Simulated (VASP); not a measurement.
# Ta6C in VASP: further runs

The runs below take Ta6C through single point, with PBE.

Everything below comes from runs of VASP 6.6.1. Logs are shortened: lines on timing, memory, paths and dates and some standing lists are left out, and cuts for length are marked.

## 1. The cell of the first run

The cell holds a slab with vacuum, 7 atoms: a = 4.694 Å, b = 4.694 Å, c = 19.988 Å, α = 90.00°, β = 90.00°, γ = 120.00°.

## 2. Single point, PBE

The input, INCAR:

```
PREC     = Accurate       # precision mode
ENCUT    = 520            # plane-wave cutoff, eV
EDIFF    = 1E-6           # SCF threshold, eV
ISMEAR   = 0              # smearing method
SIGMA    = 0.1            # smearing width, eV
LREAL    = False          # projectors in reciprocal space
LASPH    = True           # aspherical terms in the spheres
NELM     = 80             # most SCF steps
ALGO     = Normal         # electronic algorithm
ISIF     = 2              # what is computed and relaxed
LWAVE    = False          # write WAVECAR
LCHARG   = False          # write CHGCAR
LDIPOL   = True         
IDIPOL   = 3            
DIPOL    = 0.5 0.5 0.338
GGA      = PE             # functional
NBANDS   = 44             # bands
```

The input, KPOINTS:

```
regular mesh
0
Gamma
  6 6 1
```

The input, POSCAR:

```
Ta6C
1.0
    4.6937283334      0.0000000000      0.0000000000
   -2.3468641667      4.0648879751      0.0000000000
    0.0000000000      0.0000000000     19.9881921067
Ta C
6 1
Direct
    0.6666666667      0.3333333333      0.2001181487
    0.3333333333      0.6666666667      0.2480516125
    0.0000000000      0.0000000000      0.2959850764
    0.6666666667      0.3333333333      0.3401842440
    0.3333333333      0.6666666667      0.3819724415
    0.0000000000      0.0000000000      0.4246603225
    0.2222222222      0.6666666667      0.4734234308
```

Potentials or basis: VASP PAW PBE potentials, release 64 (Ta_pv, C).

The run is started by

```sh
> cat potpaw_PBE.64/Ta_pv/POTCAR potpaw_PBE.64/C/POTCAR > POTCAR
> mpirun -np 1 vasp_std > vasp.out
```

OUTCAR:

```text
PREC = Accurate
   ENCUT = 520
   EDIFF = 1E-6
   ISMEAR = 0
   LREAL = False
   LASPH = True
   NELM = 80
   ISIF = 2
   GGA = PE

 ion  position               nearest neighbor table
   1  0.667  0.333  0.200-   4 2.80   2 2.87   2 2.87   2 2.87   3 3.32   3 3.32   3 3.32
   2  0.333  0.667  0.248-   5 2.68   1 2.87   1 2.87   3 2.87   1 2.87   3 2.87   3 2.87   4 3.28
                             4 3.28   4 3.28
   3  0.000  0.000  0.296-   6 2.57   4 2.85   4 2.85   4 2.85   2 2.87   2 2.87   2 2.87   5 3.21
                             5 3.21   5 3.21   1 3.32   1 3.32   1 3.32
   4  0.667  0.333  0.340-   1 2.80   5 2.84   5 2.84   5 2.84   3 2.85   3 2.85   3 2.85   6 3.19
                             6 3.19   6 3.19   2 3.28   2 3.28   2 3.28
   5  0.333  0.667  0.382-   7 1.90   2 2.68   4 2.84   4 2.84   4 2.84   6 2.84   6 2.84   6 2.84
                             3 3.21   3 3.21   3 3.21
   6  0.000  0.000  0.425-   7 2.47   3 2.57   5 2.84   5 2.84   5 2.84   4 3.19   4 3.19   4 3.19

   7  0.222  0.667  0.473-   5 1.90   6 2.47

  LATTYP: Found a hexagonal cell.
 ALAT       =     4.6937283334
 C/A-ratio  =     4.2584893473

  Lattice vectors:

 A1 = (   4.6937283334,   0.0000000000,   0.0000000000)
 A2 = (  -2.3468641667,   4.0648879751,   0.0000000000)
 A3 = (   0.0000000000,   0.0000000000,  19.9881921067)

Analysis of symmetry for initial positions (statically):
=====================================================================
 Subroutine PRICEL returns:
 Original cell was already a primitive cell.

 Routine SETGRP: Setting up the symmetry group for a
 hexagonal supercell.

 Subroutine GETGRP returns: Found  1 space group operations
 (whereof  1 operations were pure point group operations)
 out of a pool of 24 trial point group operations.

The static configuration has the point symmetry C_1 .

Analysis of symmetry for dynamics (positions and initial velocities):
=====================================================================
 Subroutine PRICEL returns:
 Original cell was already a primitive cell.

 Routine SETGRP: Setting up the symmetry group for a
 hexagonal supercell.

 Subroutine GETGRP returns: Found  1 space group operations
 (whereof  1 operations were pure point group operations)
 out of a pool of 24 trial point group operations.

The dynamic configuration has the point symmetry C_1 .

 Subroutine INISYM returns: Found  1 space group operations
 (whereof  1 operations are pure point group operations),
 and found     1 'primitive' translations

----------------------------------------------------------------------------------------

                                     Primitive cell

  volume of cell :     381.3643

  direct lattice vectors                    reciprocal lattice vectors
     4.693728333  0.000000000  0.000000000     0.213050251  0.123004620  0.000000000
    -2.346864167  4.064887975  0.000000000     0.000000000  0.246009240  0.000000000
     0.000000000  0.000000000 19.988192107     0.000000000  0.000000000  0.050029537

  length of vectors
     4.693728333  4.693728333 19.988192107     0.246009240  0.246009240  0.050029537

  position of ions in fractional coordinates (direct lattice)
     0.666666667  0.333333333  0.200118149
     0.333333333  0.666666667  0.248051612
     0.000000000  0.000000000  0.295985076
     0.666666667  0.333333333  0.340184244
     0.333333333  0.666666667  0.381972441
     0.000000000  0.000000000  0.424660323
     0.222222222  0.666666667  0.473423431

  ion indices of the primitive-cell ions
   primitive index   ion index
                 1           1
                 2           2
                 3           3
                 4           4
                 5           5
                 6           6
                 7           7

----------------------------------------------------------------------------------------

 KPOINTS: regular mesh

Automatic generation of k-mesh.
 Grid dimensions read from file:
 generate k-points for:    6    6    1

 Generating k-lattice:

  Cartesian coordinates                     Fractional coordinates (reciprocal lattice)
     0.035508375  0.020500770  0.000000000     0.166666667  0.000000000  0.000000000
     0.000000000  0.041001540  0.000000000     0.000000000  0.166666667  0.000000000
     0.000000000  0.000000000  0.050029537     0.000000000  0.000000000  1.000000000

  Length of vectors
     0.041001540  0.041001540  0.050029537

  Shift w.r.t. Gamma in fractional coordinates (k-lattice)
     0.000000000  0.000000000  0.000000000

 Subroutine IBZKPT returns following result:
 ===========================================

 Found     20 irreducible k-points:

 Following reciprocal coordinates:
            Coordinates               Weight
  0.000000  0.000000  0.000000      1.000000
  0.166667 -0.000000  0.000000      2.000000
  0.000000  0.166667  0.000000      2.000000
 -0.166667  0.166667  0.000000      2.000000
  0.333333 -0.000000  0.000000      2.000000
  0.000000  0.333333  0.000000      2.000000
[... 12 lines left out ...]
  0.500000 -0.166667  0.000000      2.000000
  0.333333  0.333333  0.000000      2.000000
   k-points           NKPTS =     20   k-points in BZ     NKDIM =     20   number of bands    NBANDS=     44
   number of dos      NEDOS =    301   number of ions     NIONS =      7
   total plane-waves  NPLWV = 194400
   dimension x,y,z NGX =    36 NGY =   36 NGZ =  150
   dimension x,y,z NGXF=    72 NGYF=   72 NGZF=  300
   ions per type =               6   1
   NGX,Y,Z   is equivalent  to a cutoff of  12.75, 12.75, 12.48 a.u.
   NGXF,Y,Z  is equivalent  to a cutoff of  25.50, 25.50, 24.95 a.u.
 SYSTEM =  unknown system
   PREC   = accura    normal or accurate (medium, high low for compatibility)
   ISTART =      0    job   : 0-new  1-cont  2-samecut
   ICHARG =      2    charge: 1-file 2-atom 10-const
   ISPIN  =      1    spin polarized calculation?
   LNONCOLLINEAR =      F non collinear calculations
   LSORBIT =      F    spin-orbit coupling
   LASPH  =      T    aspherical Exc in radial PAW
   ENCUT  =  520.0 eV  38.22 Ry    6.18 a.u.   8.73  8.73 37.16*2*pi/ulx,y,z
   NELM   =     80;   NELMIN=  2; NELMDL= -5     # of ELM steps
   EDIFF  = 0.1E-05   stopping-criterion for ELM
   LREAL  =      F    real-space projection
   EDIFFG = 0.1E-04   stopping-criterion for IOM
   NSW    =      0    number of steps for IOM
   IBRION =     -1    ionic relax: 0-MD 1-quasi-New 2-CG
   NFREE  =      0    steps in history (QN), initial steepest desc. (CG)
   ISIF   =      2    stress and relaxation
   ISYM   =      2    0-nonsym 1-usesym 2-fastsym
   POTIM  = 0.5000    time-step for ionic-motion
   TEBEG  =    0.0;   TEEND  =   0.0 temperature during run
   PSTRESS=    0.0 pullay stress
   NELECT =      70.0000    total number of electrons
   NUPDOWN=      -1.0000    fix difference up-down
   EMIN   =  10.00;   EMAX   =-10.00  energy-range for DOS
   EFERMI =   0.00;   METHOD = LEGACY
   ISMEAR =     0;   SIGMA  =   0.10  broadening in eV -4-tet -1-fermi 0-gaus
   EFERMI_NEDOS =   21; number of points for ismear=-14 and -15
   IALGO  =     38    algorithm
   IMIX   =      4    mixing-type and parameters
     AMIX     =   0.40;   BMIX     =  1.00
     AMIX_MAG =   1.60;   BMIX_MAG =  1.00
  volume/ion in A,a.u.               =      54.48       367.65
  Fermi-wavevector in a.u.,A,eV,Ry     =   0.930381  1.758165 11.777323  0.865609
  Thomas-Fermi vector in A             =   2.056763
   LORBIT       =      0    0 simple, 1 ext, 2 COOP (PROOUT), +10 PAW based schemes
   GGA     = PE    functional components
   LHFCALC =     F    Hartree Fock is set to
   AEXX    =    0.0000 exact exchange contribution
   IVDW    =     0    specifies the selected vdW correction
   LEPSILON=     F    determine dielectric tensor
   LRPA    =     F    only Hartree local field effects (RPA)
 non-spin polarized calculation
 Gauss-broadening in eV      SIGMA  =   0.10
  energy-cutoff  :      520.00
  volume of cell :      381.36
 maximum number of plane-waves:     10285
   NGX = 17   NGY = 17   NGZ = 75

 dipolmoment           0.000000      0.000000     -0.665839 electrons x Angstroem

 number of electron      69.9999990 magnetization

 dipolmoment           0.000000      0.000000      0.196916 electrons x Angstroem

 Free energy of the ion-electron system (eV)
  ---------------------------------------------------
  ext. energy  EPLUGINS =         0.00000000
  ---------------------------------------------------
  free energy    TOTEN  =       -71.23708021 eV

  energy without entropy =      -71.20168763  energy(sigma->0) =      -71.21938392

 E-fermi :  -1.1944     XC(G=0):  -4.8999

 val. band max:       -1.2115972568   @ k =   0.5000   0.0000   0.0000
 cond. band min:      -1.1768571608   @ k =   0.1667   0.1667   0.0000
 fundamental gap:      0.0347400960
 Fermi energy:        -1.1944087470

 k-point     1 :       0.0000    0.0000    0.0000
  band No.  band energies     occupation
      1     -36.1600      2.00000
      2     -35.9796      2.00000
      3     -35.8816      2.00000
      4     -35.8404      2.00000
      5     -35.7427      2.00000
      6     -35.7320      2.00000
[... 36 lines left out ...]
     43       1.0477      0.00000
     44       1.4371      0.00000

 k-point     2 :       0.1667   -0.0000    0.0000
  band No.  band energies     occupation
      1     -36.1673      2.00000
      2     -35.9878      2.00000
      3     -35.9008      2.00000
      4     -35.8470      2.00000
      5     -35.7583      2.00000
      6     -35.7357      2.00000
[... 36 lines left out ...]
     43       0.9877      0.00000
     44       1.6328      0.00000

 k-point     3 :       0.0000    0.1667    0.0000
  band No.  band energies     occupation
      1     -36.1671      2.00000
      2     -35.9880      2.00000
      3     -35.8929      2.00000
      4     -35.8573      2.00000
      5     -35.7537      2.00000
      6     -35.7395      2.00000
[... 788 lines left out ...]
     43       0.6929      0.00000
     44       1.2713      0.00000

 k-point    20 :       0.3333    0.3333    0.0000
  band No.  band energies     occupation
      1     -36.1966      2.00000
      2     -36.0283      2.00000
      3     -35.9057      2.00000
      4     -35.8408      2.00000
      5     -35.7822      2.00000
      6     -35.7194      2.00000
[... 36 lines left out ...]
     43       0.5994      0.00000
     44       1.1306      0.00000

------------------------ aborting loop because EDIFF is reached ----------------------------------------

 vacuum level on the upper side and lower side of the slab       (xc-potential included)         0.902        -0.916

  FORCE on cell =-STRESS in cart. coord.  units (eV):
  Direction    XX          YY          ZZ          XY          YZ          ZX
  --------------------------------------------------------------------------------------
  -------------------------------------------------------------------------------------
  Total       -3.3468201     -3.9097416      1.1912984      1.0878705      0.0728584     -2.3293677
  in kB      -14.0605695    -16.4254996      5.0048501      4.5703321      0.3060907     -9.7860759
  external PRESSURE =      -8.4937397 kB  Pullay stress =       0.0000000 kB

 VOLUME and BASIS-vectors are now :
 -----------------------------------------------------------------------------
  energy-cutoff  :      520.00
  volume of cell :      381.36
      direct lattice vectors                 reciprocal lattice vectors
     4.693728333  0.000000000  0.000000000     0.213050251  0.123004620  0.000000000
    -2.346864167  4.064887975  0.000000000     0.000000000  0.246009240  0.000000000
     0.000000000  0.000000000 19.988192107     0.000000000  0.000000000  0.050029537

 POSITION                                       TOTAL-FORCE (eV/Angst)
 -----------------------------------------------------------------------------------
      2.34686      1.35496      4.00000         0.115648      0.005935      1.588965
     -0.00000      2.70993      4.95810         0.078949      0.004003     -0.341800
      0.00000      0.00000      5.91621        -0.127299     -0.003371     -2.065845
      2.34686      1.35496      6.79967         0.065945     -0.138694     -0.673655
     -0.00000      2.70993      7.63494         0.418142      0.143628     -0.688194
      0.00000      0.00000      8.48819         0.875457     -0.004520      2.066992
     -0.52153      2.70993      9.46288        -1.426843     -0.006981      0.113537
 -----------------------------------------------------------------------------------
    total drift:                               -0.000028      0.000014      0.000141

  FREE ENERGIE OF THE ION-ELECTRON SYSTEM (eV)
  ---------------------------------------------------
  free  energy   TOTEN  =       -71.2370802126 eV

  energy  without entropy=      -71.2016876329  energy(sigma->0) =      -71.21938392

 vacuum level on the upper side and lower side of the slab         4.104         2.215
```

Wall time 7 min (1 thread of Intel Xeon 6975P-C (Granite Rapids), shared host); peak memory 0.61 GiB.

Results:

| Item | Value |
| --- | --- |
| Free energy | -71.2371 eV |
| Largest force | 2.245 eV/Å |
| Band gap on the k mesh | zero (bands 35 and 36 overlap by 0.28 eV) |

Forces on the atoms (eV/Å):
```
Ta   0.116  0.006  1.589
Ta   0.079  0.004 -0.342
Ta  -0.127 -0.003 -2.066
Ta   0.066 -0.139 -0.674
Ta   0.418  0.144 -0.688
Ta   0.875 -0.005  2.067
C   -1.427 -0.007  0.114
```

Levels at points of the mesh, in eV from the Fermi level:
```
           k point  band 32  band 33  band 34  band 35  band 36  band 37  band 38  band 39
(0.00, 0.00, 0.00)    -1.21    -0.69    -0.59    -0.22     0.03     0.10     0.14     1.13
(0.50, 0.00, 0.00)    -1.28    -0.65    -0.54    -0.02     0.05     0.21     0.75     1.02
(0.00, 0.50, 0.00)    -1.14    -0.67    -0.46    -0.19     0.09     0.19     0.58     1.05
(0.50, 0.50, 0.00)    -0.98    -0.72    -0.50    -0.32    -0.06     0.35     0.45     0.99
```

Caveat: spin-orbit coupling is left out, which moves the levels of the heavy elements.

## 3. Single point, PBE

The input, INCAR:

```
PREC = Accurate ; ENCUT = 520
EDIFF = 1E-6 ; ISMEAR = 0
SIGMA = 0.1 ; LREAL = F
LASPH = T ; NELM = 60
ALGO = Normal ; ISIF = 2
LWAVE = F ; LCHARG = F
LDIPOL = T ; IDIPOL = 3
DIPOL = 0.5 0.5 0.333 ; GGA = PE
NBANDS = 44
```

The input, KPOINTS:

```
Automatic mesh
0
Gamma
  6 6 1
```

Edit POSCAR of step 2 so:

```diff
@@ -14,2 +14,2 @@
     0.0000000000      0.0000000000      0.4246603225
-    0.2222222222      0.6666666667      0.4734234308
+    0.6666666667      0.2222222222      0.4386023833
```

Potentials or basis: VASP PAW PBE potentials, release 64 (Ta_pv, C).

The run is started by

```sh
> cat potpaw_PBE.64/Ta_pv/POTCAR potpaw_PBE.64/C/POTCAR > POTCAR
> mpirun -np 1 vasp_std > vasp.out
```

Run time: 7.8 min. Hardware: 1 thread of Intel Xeon 6975P-C (Granite Rapids), shared host; peak memory 0.6 GiB.

It converged, with:

| Property | Result |
| --- | --- |
| Free energy | -72.3184 eV |
| Largest force | 2.767 eV/Å |
| Band gap on the k mesh | zero (bands 35 and 36 overlap by 0.21 eV) |

Forces on the atoms (eV/Å):
```
Ta   0.054 -0.134  1.444
Ta  -0.003  0.035 -0.377
Ta   0.021  0.289 -2.752
Ta   0.001  0.099 -0.782
Ta  -0.232  0.036  0.615
Ta  -0.875  1.158  1.816
C    1.036 -1.483  0.036
```

Levels at points of the mesh, in eV from the Fermi level:
```tsv
k point	band 32	band 33	band 34	band 35	band 36	band 37	band 38	band 39
(0.00, 0.00, 0.00)	-0.70	-0.48	-0.44	0.07	0.13	0.19	0.43	1.22
(0.50, 0.00, 0.00)	-1.03	-0.70	-0.36	-0.02	0.08	0.50	0.92	1.12
(0.00, 0.50, 0.00)	-1.06	-0.92	-0.50	0.07	0.24	0.36	0.75	1.16
(0.50, 0.50, 0.00)	-0.98	-0.57	-0.41	-0.27	-0.08	0.67	0.96	1.19
```

Caveat: spin-orbit coupling is left out, which moves the levels of the heavy elements.

## 4. Single point, PBE

The input, INCAR:

```
  PREC = Accurate
  ENCUT = 520
  EDIFF = 1E-6
  ISMEAR = 0
  SIGMA = 0.1
  LREAL = F
  LASPH = T
  NELM = 80
  ALGO = Normal
  ISIF = 2
  LWAVE = F
  LCHARG = F
  LDIPOL = T
  IDIPOL = 3
  DIPOL = 0.5 0.5 0.339
  GGA = PE
  NBANDS = 44
```

The input, KPOINTS:

```
regular mesh
0
Gamma
  6 6 1
```

Edit POSCAR of step 3 so:

```diff
@@ -14,2 +14,2 @@
     0.0000000000      0.0000000000      0.4246603225
-    0.6666666667      0.2222222222      0.4386023833
+    0.2222222222      0.8888888889      0.4827292199
```

The run is started by

```sh
> cat potpaw_PBE.64/Ta_pv/POTCAR potpaw_PBE.64/C/POTCAR > POTCAR
> mpirun -np 1 vasp_std > vasp.out
```

It took 8.2 min on 1 thread of Intel Xeon 6975P-C (Granite Rapids), shared host; peak memory 0.6 GiB.

It converged, with:

| Item | Value |
| --- | --- |
| Free energy | -70.3997 eV |
| Largest force | 4.778 eV/Å |
| Band gap on the k mesh | zero (bands 35 and 36 overlap by 0.28 eV) |

Forces in eV/Å, atoms in the order of the input:
```
Ta   0.067 -0.034  1.981
Ta  -0.174 -0.006 -0.618
Ta   0.102  0.113 -3.032
Ta   0.143  0.091 -0.626
Ta  -0.805  0.444  1.836
Ta  -3.804  1.073  0.344
C    4.472 -1.681  0.115
```

Levels at points of the mesh, in eV from the Fermi level:
```csv
k point,band 33,band 34,band 35,band 36,band 37,band 38
"(0.00, 0.00, 0.00)",-0.57,-0.56,-0.14,-0.02,0.14,0.42
"(0.50, 0.00, 0.00)",-0.82,-0.48,-0.10,0.08,0.63,0.72
"(0.00, 0.50, 0.00)",-0.76,-0.48,-0.01,0.24,0.47,0.78
"(0.50, 0.50, 0.00)",-0.58,-0.41,-0.21,-0.12,0.38,0.64
```

Caveat: spin-orbit coupling is left out, which moves the levels of the heavy elements.

## 5. Single point, PBE

Edit INCAR of step 4 so:

```diff
@@ -7,3 +7,3 @@
   LASPH = T
-  NELM = 80
+  NELM = 60
   ALGO = Normal
```

KPOINTS is that of step 4.

Edit POSCAR of step 4 so:

```diff
@@ -14,2 +14,2 @@
     0.0000000000      0.0000000000      0.4246603225
-    0.2222222222      0.8888888889      0.4827292199
+    0.8888888889      0.2222222222      0.4831154963
```

The run is started by

```sh
> cat potpaw_PBE.64/Ta_pv/POTCAR potpaw_PBE.64/C/POTCAR > POTCAR
> mpirun -np 1 vasp_std > vasp.out
```

It took 7 min on 1 thread of Intel Xeon 6975P-C (Granite Rapids), shared host; peak memory 0.6 GiB.

It converged, with:

| Property | Result |
| --- | --- |
| Free energy | -70.1112 eV |
| Largest force | 3.492 eV/Å |
| Band gap on the k mesh | zero (bands 35 and 36 overlap by 0.11 eV) |

Forces in eV/Å, atoms in the order of the input:
```
Ta   0.139  0.016  1.850
Ta   0.030 -0.094 -0.277
Ta  -0.131 -0.038 -2.922
Ta  -0.152  0.044 -0.480
Ta   0.085 -0.250  1.240
Ta   2.524 -2.117  0.476
C   -2.495  2.440  0.113
```

Levels at points of the mesh, in eV from the Fermi level:
| k point | band 31 | band 32 | band 33 | band 34 | band 35 | band 36 | band 37 | band 38 | band 39 | band 40 |
| --- | --- | --- | --- | --- | --- | --- | --- | --- | --- | --- |
| (0.00, 0.00, 0.00) | -1.31 | -1.12 | -0.57 | -0.52 | -0.02 | 0.06 | 0.18 | 0.61 | 1.11 | 1.49 |
| (0.50, 0.00, 0.00) | -1.35 | -0.87 | -0.69 | -0.31 | -0.12 | 0.15 | 0.50 | 0.71 | 1.13 | 1.25 |
| (0.00, 0.50, 0.00) | -1.15 | -0.91 | -0.70 | -0.40 | -0.14 | 0.28 | 0.48 | 0.60 | 1.14 | 1.25 |
| (0.50, 0.50, 0.00) | -1.14 | -0.96 | -0.81 | -0.60 | -0.19 | 0.03 | 0.32 | 0.97 | 1.13 | 1.36 |

Caveat: spin-orbit coupling is left out, which moves the levels of the heavy elements.

## 6. The runs side by side

```csv
cell,gap on the mesh (eV),largest force (eV/Å)
"as given, atomic positions A",none,2.24
"as given, atomic positions B",none,2.77
"as given, atomic positions C",none,4.78
"as given, atomic positions D",none,3.49
```

Alike in all rows: task single point; level PBE; potentials or basis VASP PAW PBE potentials, release 64 (Ta_pv, C); no spin polarisation; k mesh 6 × 6 × 1; cutoff (eV) 520; smearing gaussian 0.1 eV.

Caveats: spin-orbit coupling is left out, which moves the levels of the heavy elements.

Absolute energies hang on the potentials; compare differences alone.

The gap in the log of VASP goes by the Fermi energy; the results here count the filled bands.